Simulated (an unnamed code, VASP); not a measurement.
**KIr: VASP beside the unnamed code**

```
CELL_PARAMETERS angstrom
0.00000 3.52552 3.52552
3.52552 0.00000 3.52552
3.52552 3.52552 0.00000
ATOMIC_POSITIONS crystal
K 0.25000 0.25000 0.25000
K 0.00000 0.00000 0.00000
Ir 0.50000 0.50000 0.50000
Ir 0.75000 0.75000 0.75000
```

Alike in both runs: functional PBE; k mesh 12 × 12 × 12; occupations gaussian, width 0.1 eV; collinear spin.

The unnamed code relaxed the structure, and its values are those at the end. VASP's run is a single point on that final structure, the one shown.

|  | VASP | unnamed code |
| --- | --- | --- |
| version | VASP 6.6.1 | unnamed code |
| potentials or method | VASP PAW PBE potentials, release 64 (K_sv, Ir) | scalar-relativistic, plane waves, PAW |
| plane-wave cutoff (eV) | 520 | 420 |
| valence electrons in the cell | 36 | 52 |

```tsv
	VASP	unnamed code	unnamed code less VASP
gap on the k mesh at the Fermi level (eV)	none	none	-
pressure (GPa)	0.2	0.0	-0.21
net moment per atom (μB)	0.69	0.69	+0.003
size of the moment on the site where the two differ most (μB)	1.30	1.28	-0.019
```

Site moments also hang on the region over which each program counts them. A gap of «none» marks a metal or a gap that the smearing closes. VASP's potentials hold 36 valence electrons a cell and the unnamed code's 52, so a difference there can come from the potentials and not from the codes.

Neither program's run includes spin-orbit coupling.

How long it took:

- unnamed code: 94 s of wall time on 1 thread of an Arm Neoverse V2, started by `dft run input.yaml --threads 1 --pin off --max-ram 2048MiB --backend cpu --events-out ev --progress --plain --runs-dir out`.

Each time is that of a single run on a shared host, so it is rough. The unnamed code's time covers its whole relaxation, of 4 steps. The unnamed code was a development build.
